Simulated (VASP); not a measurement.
Input of a VASP 6.6.1 run:

File INCAR:

```
SYSTEM = C
PREC = Accurate ; ENCUT = 520
EDIFF = 1E-8 ; ISMEAR = -1
SIGMA = 0.03 ; LREAL = .FALSE.
LASPH = .TRUE. ; NELM = 60
ALGO = Normal ; ISIF = 2
LWAVE = .FALSE. ; LCHARG = .FALSE.
GGA = PS ; LEFG = .TRUE.
NBANDS = 11
```

File KPOINTS:

```
regular mesh
0
G
  17 17 17
  0 0 0
```

File POSCAR:

```
C
1.0
    1.2029575502      0.6945278654      3.2786853240
   -1.2029575502      0.6945278654      3.2786853240
    0.0000000000     -1.3890557308      3.2786853240
C
2
Direct
    0.1640000000      0.1640000000      0.1640000000
    0.8360000000      0.8360000000      0.8360000000
```

Potentials or basis: VASP PAW PBE potentials, release 64 (C).

Run with:

```bash
$ cat potpaw_PBE.64/C/POTCAR > POTCAR
$ mpirun -np 1 vasp_std > vasp.out
```

(1) What does it give for the pressure?

(2) What does it give for the largest force?

## Answers

(1) 21.6 GPa.

(2) 0.831 eV/Å.

Caveat: the stress differs along the axes, from 2 to 32 GPa; this functional lacks dispersion, which binds layers or chains, so the pressure and a relaxed spacing across them are unreliable; without QUAD_EFG the Cq values of the log hold for a quadrupole moment of 1 mb, not for the nuclei; the PAW data sets were made with another functional, which shifts forces and pressure a little.

The VASP run behind this (2 atoms in its input) took 85 s on one MPI rank of AMD EPYC 9R45 (Zen 5). The host was shared, so the time is rough.
